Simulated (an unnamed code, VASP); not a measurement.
**Two plane-wave programs on Zr2HS4**

Contents of INCAR:

```
  PREC = Accurate
  ENCUT = 400
  EDIFF = 1E-6
  ISMEAR = 0
  SIGMA = 0.05
  LREAL = F
  LASPH = T
  NELM = 120
  ALGO = Normal
  ISIF = 2
  LWAVE = F
  LCHARG = T
  LDIPOL = T
  IDIPOL = 3
  DIPOL = 0.5 0.5 0.283
  GGA = PE
  IVDW = 12
  LELF = T
  LVHAR = T
  LVACPOTAV = T
  NBANDS = 62
  GGA_COMPAT = F
  NELMDL = -8
```

KPOINTS

```
regular mesh
0
Gamma
  6 6 1
```

File POSCAR:

```
Zr2HS4
1.0
    7.2976778227      0.0000000000      0.0000000000
   -3.6488389114      6.3199743831      0.0000000000
    0.0000000000      0.0000000000     20.9171506047
S Zr H
8 4 2
Direct
    0.3333333333      0.1666666667      0.1912306354
    0.3333333333      0.6666666667      0.1912306354
    0.8333333333      0.1666666667      0.1912306354
    0.8333333333      0.6666666667      0.1912306354
    0.1666666667      0.3333333333      0.3306927762
    0.1666666667      0.8333333333      0.3306927762
    0.6666666667      0.3333333333      0.3306927762
    0.6666666667      0.8333333333      0.3306927762
    0.0000000000      0.0000000000      0.2609617058
    0.0000000000      0.5000000000      0.2609617058
    0.5000000000      0.0000000000      0.2609617058
    0.5000000000      0.5000000000      0.2609617058
    0.3076212038      0.6923787962      0.4134000260
    0.3590454629      0.6409545371      0.4134000260
```

Input for the unnamed code:

```yaml
crystal:
  lattice:
    - [7.2976778227, 0.0, 0.0]
    - [-3.6488389114, 6.3199743831, 0.0]
    - [0.0, 0.0, 20.9171506047]
  atoms:
    - { symbol: S, position: [0.3333333333, 0.1666666667, 0.1912306354] }
    - { symbol: S, position: [0.3333333333, 0.6666666667, 0.1912306354] }
    - { symbol: S, position: [0.8333333333, 0.1666666667, 0.1912306354] }
    - { symbol: S, position: [0.8333333333, 0.6666666667, 0.1912306354] }
    - { symbol: Zr, position: [0.0, 0.0, 0.2609617058] }
    - { symbol: Zr, position: [0.0, 0.5, 0.2609617058] }
    - { symbol: Zr, position: [0.5, 0.0, 0.2609617058] }
    - { symbol: Zr, position: [0.5, 0.5, 0.2609617058] }
    - { symbol: S, position: [0.1666666667, 0.3333333333, 0.3306927762] }
    - { symbol: S, position: [0.1666666667, 0.8333333333, 0.3306927762] }
    - { symbol: S, position: [0.6666666667, 0.3333333333, 0.3306927762] }
    - { symbol: S, position: [0.6666666667, 0.8333333333, 0.3306927762] }
    - { symbol: H, position: [0.3076212038, 0.6923787962, 0.413400026] }
    - { symbol: H, position: [0.3590454629, 0.6409545371, 0.413400026] }
basis:
  ecutwfc: 420
kpoints:
  mp_grid: { grid: [6, 6, 1] }
hamiltonian:
  xc: pbe
  pseudopotentials: { kind: paw, paw: { folder: soft_1 } }
  dispersion: d3bj
scf:
  occupations: { method: gaussian, width: 0.05 }
output:
  forces: true
  eigenvalues: true
efield:
  axis: 3
  dipole_correction: true
  ramp_width: 0.04
```

Alike in both runs: task single point; functional PBE; dispersion D3(BJ); k mesh 6 × 6 × 1; occupations gaussian, width 0.05 eV; no spin polarisation.

|  | VASP | unnamed code |
| --- | --- | --- |
| version | VASP 6.6.1 | unnamed code |
| potentials or method | VASP PAW PBE potentials, release 64 (S, Zr_sv, H) | scalar-relativistic, plane waves, PAW |
| plane-wave cutoff (eV) | 400 | 420 |
| valence electrons in the cell | 98 | 98 |

```csv
,VASP,unnamed code,unnamed code less VASP
gap on the k mesh at the Fermi level (eV),1.10,1.11,+0.003
least direct gap on the mesh (eV),1.10,1.11,+0.003
rms of the force components (eV/Å),1.058,1.052,-0.0054
```

Time and hardware:

- unnamed code: 54 s of wall time on 2 threads of an Arm Neoverse V1, started by `dft run input.yaml --threads 2 --pin off --max-ram 6144MiB --backend cpu --events-out ev --progress --plain --runs-dir out`.

Each time is that of a single run on a shared host, so it is rough. A time includes anything else that the run computed. The unnamed code was a development build. These times show the scale of the cost.
